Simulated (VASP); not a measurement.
Crystal: MnHg.

```
Mn Hg
1.0
     0.00000    3.31500    3.31500
     3.31500    0.00000    0.00000
     0.00000    3.31500   -3.31500
Mn Hg
2 2
Cartesian
  1.6575 1.6575 1.6575
  1.6575 1.6575 -1.6575
  0.0000 0.0000 0.0000
  0.0000 3.3150 0.0000
```

Base run:

```yaml
Program: VASP 6.6.1
Functional: PBE
Potentials_or_basis: VASP PAW PBE potentials, release 64 (Mn_pv, Hg)
Cutoff: 520 eV
k_mesh: 7 × 9 × 7
Occupations: fermi-dirac, width 0.1 eV
Spin: no spin polarisation
```

Its results: pressure -13.8 GPa.

**Question.** The run is repeated on the same cell with these changes: spin from no spin polarisation to collinear spin, ferromagnetic start; further incar settings from ALGO = Normal; EDIFF = 1e-07; NBANDS = 33 to ALGO = Normal; EDIFF = 1e-06; NBANDS = 37. What comes out?

**Answer.** Pressure 0.8 GPa; net moment 7.79 μB per cell; site moments Mn +3.81; Hg -0.05 μB.

Caveats: the cell stands under tension (at least some runs).

Time and hardware: of two timed runs behind this (PBE single point; inputs of 4 atoms), the shorter took 39 s of wall time and the longer 87 s, on one MPI rank of Intel Xeon 6975P-C (Granite Rapids). Launch command: `mpirun -np 1 vasp_std > vasp.out`. The hosts were shared with other jobs.
